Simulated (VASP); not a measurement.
# I (Im-3m) in VASP: further runs

I is run at these levels: PBE, LDA; tasks: single point, relaxation of cell and atoms.

Everything below comes from runs of VASP 6.6.1. Logs are shortened: lines on timing, memory, paths and dates and some standing lists are left out, and cuts for length are marked.

## 1. The cell of the first run

It takes space group Im-3m (No. 229, cubic). The conventional cell has a = 4.155 Å, b = 4.155 Å, c = 4.155 Å, α = 90.00°, β = 90.00°, γ = 90.00°. Within 4.7 Å of I (site symmetry m-3m) lie 14 I at 3.60 to 4.15 Å.

## 2. Single point, PBE

Input file INCAR:

```
PREC     = Accurate       # precision mode
ENCUT    = 520            # plane-wave cutoff, eV
EDIFF    = 1E-6           # SCF threshold, eV
ISMEAR   = -1             # smearing method
SIGMA    = 0.03           # smearing width, eV
LREAL    = F              # projectors in reciprocal space
LASPH    = T              # aspherical terms in the spheres
NELM     = 80             # most SCF steps
ALGO     = Normal         # electronic algorithm
ISIF     = 2              # what is computed and relaxed
LWAVE    = F              # write WAVECAR
LCHARG   = F              # write CHGCAR
GGA      = PE             # functional
NBANDS   = 10             # bands
```

Input file KPOINTS:

```
Automatic mesh
0
Gamma
  14 14 14
```

Input file POSCAR:

```
I
1.0
   -2.0774101250      2.0774101250      2.0774101250
    2.0774101250     -2.0774101250      2.0774101250
    2.0774101250      2.0774101250     -2.0774101250
I
1
Direct
    0.0000000000      0.0000000000      0.0000000000
```

Potentials or basis: VASP PAW PBE potentials, release 64 (I).

Run with:

```bash
$ cat potpaw_PBE.64/I/POTCAR > POTCAR
$ mpirun -np 1 vasp_std > vasp.out
```

OUTCAR:

```text
PREC = Accurate
   ENCUT = 520
   EDIFF = 1E-6
   ISMEAR = -1
   LREAL = F
   LASPH = T
   NELM = 80
   ISIF = 2
   GGA = PE

 ion  position               nearest neighbor table
   1  0.000  0.000  0.000-

  LATTYP: Found a body centered cubic cell.
 ALAT       =     4.1548202500

  Lattice vectors:

 A1 = (  -2.0774101250,   2.0774101250,   2.0774101250)
 A2 = (   2.0774101250,  -2.0774101250,   2.0774101250)
 A3 = (   2.0774101250,   2.0774101250,  -2.0774101250)

Analysis of symmetry for initial positions (statically):
=====================================================================
 Subroutine PRICEL returns:
 Original cell was already a primitive cell.

 Routine SETGRP: Setting up the symmetry group for a
 body centered cubic supercell.

 Subroutine GETGRP returns: Found 48 space group operations
 (whereof 48 operations were pure point group operations)
 out of a pool of 48 trial point group operations.

The static configuration has the point symmetry O_h .

Analysis of symmetry for dynamics (positions and initial velocities):
=====================================================================
 Subroutine PRICEL returns:
 Original cell was already a primitive cell.

 Routine SETGRP: Setting up the symmetry group for a
 body centered cubic supercell.

 Subroutine GETGRP returns: Found 48 space group operations
 (whereof 48 operations were pure point group operations)
 out of a pool of 48 trial point group operations.

The dynamic configuration has the point symmetry O_h .

 Subroutine INISYM returns: Found 48 space group operations
 (whereof 48 operations are pure point group operations),
 and found     1 'primitive' translations

----------------------------------------------------------------------------------------

                                     Primitive cell

  volume of cell :      35.8614

  direct lattice vectors                    reciprocal lattice vectors
    -2.077410125  2.077410125  2.077410125     0.000000000  0.240684299  0.240684299
     2.077410125 -2.077410125  2.077410125     0.240684299  0.000000000  0.240684299
     2.077410125  2.077410125 -2.077410125     0.240684299  0.240684299  0.000000000

  length of vectors
     3.598179885  3.598179885  3.598179885     0.340379000  0.340379000  0.340379000

  position of ions in fractional coordinates (direct lattice)
     0.000000000  0.000000000  0.000000000

  ion indices of the primitive-cell ions
   primitive index   ion index
                 1           1

----------------------------------------------------------------------------------------

 KPOINTS: Automatic mesh

Automatic generation of k-mesh.
 Grid dimensions read from file:
 generate k-points for:   14   14   14

 Generating k-lattice:

  Cartesian coordinates                     Fractional coordinates (reciprocal lattice)
     0.000000000  0.017191736  0.017191736     0.071428571  0.000000000  0.000000000
     0.017191736  0.000000000  0.017191736     0.000000000  0.071428571  0.000000000
     0.017191736  0.017191736  0.000000000     0.000000000  0.000000000  0.071428571

  Length of vectors
     0.024312786  0.024312786  0.024312786

  Shift w.r.t. Gamma in fractional coordinates (k-lattice)
     0.000000000  0.000000000  0.000000000

 Subroutine IBZKPT returns following result:
 ===========================================

 Found    104 irreducible k-points:

 Following reciprocal coordinates:
            Coordinates               Weight
  0.000000  0.000000  0.000000      1.000000
  0.071429  0.000000  0.000000     12.000000
  0.142857  0.000000  0.000000     12.000000
  0.214286  0.000000  0.000000     12.000000
  0.285714  0.000000  0.000000     12.000000
  0.357143  0.000000  0.000000     12.000000
[... 16 lines left out ...]
  0.285714  0.285714  0.000000     24.000000
  0.357143  0.285714 -0.000000     24.000000
 [... further k-points ...]
   k-points           NKPTS =    104   k-points in BZ     NKDIM =    104   number of bands    NBANDS=     10
   number of dos      NEDOS =    301   number of ions     NIONS =      1
   total plane-waves  NPLWV =  21952
   dimension x,y,z NGX =    28 NGY =   28 NGZ =   28
   dimension x,y,z NGXF=    56 NGYF=   56 NGZF=   56
   ions per type =               1
   NGX,Y,Z   is equivalent  to a cutoff of  12.94, 12.94, 12.94 a.u.
   NGXF,Y,Z  is equivalent  to a cutoff of  25.87, 25.87, 25.87 a.u.
 SYSTEM =  unknown system
   PREC   = accura    normal or accurate (medium, high low for compatibility)
   ISTART =      0    job   : 0-new  1-cont  2-samecut
   ICHARG =      2    charge: 1-file 2-atom 10-const
   ISPIN  =      1    spin polarized calculation?
   LNONCOLLINEAR =      F non collinear calculations
   LSORBIT =      F    spin-orbit coupling
   LASPH  =      T    aspherical Exc in radial PAW
   ENCUT  =  520.0 eV  38.22 Ry    6.18 a.u.   6.69  6.69  6.69*2*pi/ulx,y,z
   NELM   =     80;   NELMIN=  2; NELMDL= -5     # of ELM steps
[... 59 lines left out ...]
      4       5.1306      0.00000
      5      11.2349      0.00000
      6      14.0784      0.00000
      7      14.0784      0.00000
      8      14.0784      0.00000
      9      16.3340      0.00000
     10      16.3340      0.00000

 k-point     2 :       0.0714    0.0000    0.0000
  band No.  band energies     occupation
      1      -9.0226      2.00000
      2       4.7412      0.00000
      3       5.0247      0.00000
      4       5.1156      0.00000
      5      11.5716      0.00000
      6      13.7933      0.00000
      7      13.9266      0.00000
      8      14.3364      0.00000
      9      15.6480      0.00000
     10      16.0085      0.00000

 k-point     3 :       0.1429    0.0000    0.0000
  band No.  band energies     occupation
      1      -8.8626      2.00000
      2       3.8156      2.00000
      3       4.7487      0.00000
      4       5.0730      0.00000
      5      12.0050      0.00000
      6      13.2155      0.00000
      7      13.7479      0.00000
      8      15.0671      0.00000
      9      15.5488      0.00000
     10      15.6797      0.00000

 k-point     4 :       0.2143    0.0000    0.0000
  band No.  band energies     occupation
      1      -8.6130      2.00000
      2       2.7074      2.00000
      3       4.3931      0.32801
      4       5.0097      0.00000
      5      11.6037      0.00000
      6      12.6315      0.00000
      7      14.4012      0.00000
      8      15.5841      0.00000
      9      16.1390      0.00000
     10      16.1754      0.00000

 k-point     5 :       0.2857    0.0000    0.0000
  band No.  band energies     occupation
      1      -8.3046      2.00000
      2       1.6312      2.00000
      3       4.0431      1.99991
      4       4.9374      0.00000
      5      10.9726      0.00000
      6      12.1418      0.00000
      7      15.2438      0.00000
      8      15.7404      0.00000
      9      17.2303      0.00000
     10      17.5682      0.00000

 k-point     6 :       0.3571    0.0000    0.0000
  band No.  band energies     occupation
      1      -7.9891      2.00000
      2       0.7260      2.00000
      3       3.7585      2.00000
      4       4.8708      0.00000
      5      10.4689      0.00000
      6      11.7802      0.00000
      7      16.0415      0.00000
      8      16.1328      0.00000
      9      18.2985      0.00000
     10      19.1729      0.00000
[... 183 lines left out ...]
 k-point    21 :       0.2857    0.2143   -0.0000
  band No.  band energies     occupation
      1      -7.6710      2.00000
      2       0.6317      2.00000
      3       2.4447      2.00000
      4       4.3380      1.10292
      5      11.3654      0.00000
      6      12.8261      0.00000
      7      15.1906      0.00000
      8      16.3338      0.00000
      9      18.2634      0.00000
     10      19.7297      0.00000

 k-point    22 :       0.3571    0.2143    0.0000
  band No.  band energies     occupation
      1      -7.5269      2.00000
      2       0.4143      2.00000
      3       2.1542      2.00000
      4       4.2848      1.75755
      5      11.2634      0.00000
      6      13.0167      0.00000
      7      15.2780      0.00000
      8      16.3080      0.00000
      9      19.0269      0.00000
     10      20.4663      0.00000

 k-point    23 :       0.2857    0.2857    0.0000
  band No.  band energies     occupation
      1      -7.5101      2.00000
      2       0.6576      2.00000
      3       1.7631      2.00000
      4       4.2463      1.92631
      5      11.4609      0.00000
      6      13.3014      0.00000
      7      14.9459      0.00000
      8      16.8391      0.00000
      9      18.0748      0.00000
     10      20.7690      0.00000

 k-point    24 :       0.3571    0.2857   -0.0000
  band No.  band energies     occupation
      1      -7.4505      2.00000
      2       0.7588      2.00000
      3       1.4273      2.00000
      4       4.2163      1.97223
      5      11.4848      0.00000
      6      13.6555      0.00000
      7      14.5288      0.00000
      8      17.1807      0.00000
      9      18.4661      0.00000
     10      20.2953      0.00000

 [... further k-points ...]

------------------------ aborting loop because EDIFF is reached ----------------------------------------

  FORCE on cell =-STRESS in cart. coord.  units (eV):
  Direction    XX          YY          ZZ          XY          YZ          ZX
  --------------------------------------------------------------------------------------
  -------------------------------------------------------------------------------------
  Total       -0.0084265     -0.0084265     -0.0084265     -0.0000000     -0.0000000      0.0000000
  in kB       -0.3764689     -0.3764689     -0.3764689     -0.0000000     -0.0000000      0.0000000
  external PRESSURE =      -0.3764689 kB  Pullay stress =       0.0000000 kB

 VOLUME and BASIS-vectors are now :
 -----------------------------------------------------------------------------
  energy-cutoff  :      520.00
  volume of cell :       35.86
      direct lattice vectors                 reciprocal lattice vectors
    -2.077410125  2.077410125  2.077410125     0.000000000  0.240684299  0.240684299
     2.077410125 -2.077410125  2.077410125     0.240684299  0.000000000  0.240684299
     2.077410125  2.077410125 -2.077410125     0.240684299  0.240684299  0.000000000

 POSITION                                       TOTAL-FORCE (eV/Angst)
 -----------------------------------------------------------------------------------
      0.00000      0.00000      0.00000         0.000000      0.000000      0.000000
 -----------------------------------------------------------------------------------
    total drift:                               -0.000000      0.000000      0.000000

  FREE ENERGIE OF THE ION-ELECTRON SYSTEM (eV)
  ---------------------------------------------------
  free  energy   TOTEN  =        -1.0572497001 eV

  energy  without entropy=       -1.0497351948  energy(sigma->0) =       -1.05349245
```

It took 41 s on 1 thread of Intel Xeon 8259CL, shared host; peak memory 0.18 GiB.

What came out:

```yaml
Free_energy: -1.0572 eV
Pressure: 0.0 GPa
Band_gap_on_the_k_mesh: zero (an odd number of electrons rules out a gap without spin polarisation)
```

Caveat: spin-orbit coupling is left out, which moves the levels of the heavy elements; an odd number of electrons without spin polarisation forces a metal; a magnetic or distorted state may lie lower.

## 3. Single point, LDA

Input file INCAR:

```
PREC = Accurate
ENCUT = 520
EDIFF = 1E-7
ISMEAR = -1
SIGMA = 0.03
LREAL = F
LASPH = T
NELM = 100
ALGO = Normal
ISIF = 2
LWAVE = F
LCHARG = F
GGA = CA
NBANDS = 10
```

KPOINTS is that of step 2.

POSCAR is that of step 2.

Potentials or basis: VASP PAW LDA potentials, release 64 (I).

Run with:

```bash
$ cat potpaw_LDA.64/I/POTCAR > POTCAR
$ mpirun -np 1 vasp_std > vasp.out
```

It took 40 s on 1 thread of Intel Xeon 8259CL, shared host; peak memory 0.16 GiB.

The run converged. Its results:

- Free energy: -1.6401 eV
- Pressure: -3.4 GPa
- Band gap on the k mesh: zero (an odd number of electrons rules out a gap without spin polarisation)

Levels at points of the mesh, in eV from the Fermi level:
```csv
k point,band 2,band 3,band 4,band 5,band 6,band 7
"(0.00, 0.00, 0.00)",0.79,0.79,0.79,6.67,9.75,9.75
"(0.50, 0.00, 0.00)",-4.49,-0.83,0.46,5.59,7.10,12.64
"(0.50, 0.50, 0.50)",-2.63,-2.63,-2.63,4.35,4.35,16.00
```

Caveat: the cell stands under tension; spin-orbit coupling is left out, which moves the levels of the heavy elements; an odd number of electrons without spin polarisation forces a metal; a magnetic or distorted state may lie lower.

## 4. Relaxation of cell and atoms, PBE

This run uses another cell than the first one, of 16.07 Å³/atom.

Input file INCAR:

```
PREC = Accurate
ENCUT = 600
EDIFF = 1E-7
ISMEAR = -1
SIGMA = 0.03
LREAL = False
LASPH = True
NELM = 100
ALGO = Normal
ISIF = 3
LWAVE = False
LCHARG = False
GGA = PE
IBRION = 2
NSW = 100
EDIFFG = -0.005
```

Input file KPOINTS:

```
regular mesh
0
Gamma
  14 14 14
```

Input file POSCAR:

```
I
1.0
   -1.5896438915      1.5896438915      1.5896438915
    1.5896438915     -1.5896438915      1.5896438915
    1.5896438915      1.5896438915     -1.5896438915
I
1
Direct
    0.0000000000      0.0000000000      0.0000000000
```

Potentials or basis: VASP PAW PBE potentials, release 64 (I).

Run with:

```bash
$ cat potpaw_PBE.64/I/POTCAR > POTCAR
$ mpirun -np 1 vasp_std > vasp.out
```

Wall time 2.1 min (1 thread of Intel Xeon 8259CL, shared host); peak memory 0.15 GiB.

It converged, with:

- Free energy: -1.0555 eV
- Relaxed volume: 35.82 Å³/atom
- Relaxed cell: a = 3.597 Å, b = 3.597 Å, c = 3.597 Å, α = 109.47°, β = 109.47°, γ = 109.47°
- Space group after relaxing (to 0.1 Å): Im-3m (No. 229)
- Energy gained by relaxing: 4049.8 meV/atom
- Ionic steps: 8
- Pressure after relaxing: 0.0 GPa
- Band gap on the k mesh: zero (an odd number of electrons rules out a gap without spin polarisation)

The path:
| step | energy change (eV) | largest force (eV/Å) | pressure (GPa) | volume (Å³) |
| --- | --- | --- | --- | --- |
| 1 | 0.0000 | 0.0000 | 139.61 | 16.07 |
| 2 | -3.4752 | 0.0000 | -1.74 | 75.57 |
| 3 | -3.5323 | 0.0000 | -1.97 | 70.63 |
| 4 | -3.5941 | 0.0000 | -2.22 | 65.91 |
| 5 | -4.0493 | 0.0000 | 0.33 | 35.33 |
| 6 | -4.0465 | 0.0000 | -0.77 | 37.15 |
| 7 | -4.0498 | 0.0000 | -0.02 | 35.85 |
| 8 | -4.0498 | 0.0000 | -0.01 | 35.82 |

Final structure:
```yaml
crystal:
  lattice:
    - [-2.07663, 2.07663, 2.07663]
    - [2.07663, -2.07663, 2.07663]
    - [2.07663, 2.07663, -2.07663]
  atoms:
    - { symbol: I, position: [0.00000, 0.00000, 0.00000] }
```

Levels at points of the mesh, in eV from the Fermi level:
```csv
k point,band 1,band 2,band 3,band 4,band 5,band 6,band 7
"(0.00, 0.00, 0.00)",-13.43,0.79,0.79,0.79,6.90,9.73,9.73
"(0.50, 0.00, 0.00)",-11.99,-4.46,-0.83,0.46,5.71,7.14,13.58
"(0.50, 0.50, 0.50)",-11.06,-2.63,-2.63,-2.63,4.46,4.46,16.14
```

Caveat: the volume moved by over 15 % at a fixed basis, so the end points are rough; spin-orbit coupling is left out, which moves the levels of the heavy elements; an odd number of electrons without spin polarisation forces a metal; a magnetic or distorted state may lie lower.

## 5. Single point, PBE, non-collinear spin, zero start, spin-orbit coupling

Input file INCAR:

```
SYSTEM = I
PREC     = Accurate       ! precision mode
ENCUT    = 520            ! plane-wave cutoff, eV
EDIFF    = 1E-6           ! SCF threshold, eV
ISMEAR   = -1             ! smearing method
SIGMA    = 0.03           ! smearing width, eV
LREAL    = .FALSE.        ! projectors in reciprocal space
LASPH    = .TRUE.         ! aspherical terms in the spheres
NELM     = 150            ! most SCF steps
ALGO     = Normal         ! electronic algorithm
ISIF     = 2              ! what is computed and relaxed
LWAVE    = .FALSE.        ! write WAVECAR
LCHARG   = .FALSE.        ! write CHGCAR
MAGMOM   = 0 0 0          ! initial moments
LORBIT   = 11             ! projections on sites
LSORBIT  = .TRUE.         ! spin-orbit coupling
GGA_COMPAT= .FALSE.      
LORBMOM  = .TRUE.       
GGA      = PE             ! functional
NBANDS   = 18             ! bands
```

Input file KPOINTS:

```
Automatic mesh
0
G
  14 14 14
  0 0 0
```

Input file POSCAR:

```
I
1.0
   -2.0774101250      2.0774101250      2.0774101250
    2.0774101250     -2.0774101250      2.0774101250
    2.0774101250      2.0774101250     -2.0774101250
I
1
Direct
    0.0000000000      0.0000000000      0.0000000000
```

Run with:

```bash
$ cat potpaw_PBE.64/I/POTCAR > POTCAR
$ mpirun -np 1 vasp_ncl > vasp.out
```

It took 3.7 min on 1 thread of Intel Xeon 8259CL, shared host; peak memory 0.3 GiB.

It converged, with:

* Free energy: -1.3023 eV
* Pressure: 0.7 GPa
* Net moment: 0.00 μB per cell
* Valence electrons inside the program's atomic spheres: I 4.16

Moments on the atoms (μB; x, y, z):
```
I   0.00 0.00 0.00
```

## 6. The runs side by side

```tsv
task	level	potentials or basis	spin	cell	cutoff (eV)	gap on the mesh (eV)	pressure (GPa)
single point	PBE	VASP PAW PBE potentials, release 64 (I)	off	a = 3.598 Å, angles 109.5°, 1 atom	520	none	0.0
single point	LDA	VASP PAW LDA potentials, release 64 (I)	off	a = 3.598 Å, angles 109.5°, 1 atom	520	none	-3.4
relaxation of cell and atoms	PBE	VASP PAW PBE potentials, release 64 (I)	off	relaxed from a = 2.753 Å, angles 109.5°, 1 atom	600	none	0.0
single point	PBE	VASP PAW PBE potentials, release 64 (I)	non-collinear, zero start, SOC	a = 3.598 Å, angles 109.5°, 1 atom	520	-	0.7
```

Alike in all rows: k mesh 14 × 14 × 14; smearing fermi-dirac 0.03 eV.

Caveats: spin-orbit coupling is left out, which moves the levels of the heavy elements (at least some runs); an odd number of electrons without spin polarisation forces a metal (at least some runs); a magnetic or distorted state may lie lower (at least some runs); the cell stands under tension (at least some runs); the volume moved by over 15 % at a fixed basis, so the end points are rough (at least some runs).

Absolute energies hang on the potentials; compare differences alone.
